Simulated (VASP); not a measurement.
A run of VASP 6.6.1 is set up as follows.

INCAR

```
SYSTEM = MgZnTe2
ALGO = Normal
EDIFF = 1E-6
ENCUT = 600
GGA = PE
GGA_COMPAT = .False.
ISIF = 2
ISMEAR = 1
LASPH = .True.
LCHARG = .True.
LELF = .True.
LREAL = .False.
LVHAR = .True.
LWAVE = .False.
NBANDS = 21
NELM = 120
PREC = Accurate
SIGMA = 0.2
```

Contents of KPOINTS:

```
k-points
0
Gamma
  4 4 4
  0 0 0
```

File POSCAR:

```
MgZnTe2
1.0
    2.2188780576      1.2810698439      7.3048485520
   -2.2188780576      1.2810698439      7.3048485520
    0.0000000000     -2.5621396877      7.3048485520
Mg Zn Te
1 1 2
Direct
    0.9995231910     -0.0004768090     -0.0004768090
    0.4999328939      0.4999328939      0.4999328939
    0.3789576326      0.3789576326      0.3789576326
    0.8715862825      0.8715862825      0.8715862825
```

Potentials or basis: VASP PAW PBE potentials, release 64 (Mg, Zn, Te).

Launch:

```bash
$ cat potpaw_PBE.64/Mg/POTCAR potpaw_PBE.64/Zn/POTCAR potpaw_PBE.64/Te/POTCAR > POTCAR
$ mpirun -np 1 vasp_std > vasp.out
```

(1) Predict the pressure.

(2) What does it give for the largest force?

(3) Estimate the band gap on the k mesh.

Results:

(1) 1.2 GPa.

(2) 0.059 eV/Å.

(3) 1.34 eV.

Caveat: spin-orbit coupling is left out, which moves the levels of the heavy elements.

Time and hardware: the PBE single point behind this (4 atoms in its input) took 4 min on one MPI rank of Intel Xeon 8259CL. The host was shared with other jobs, which can slow a run.
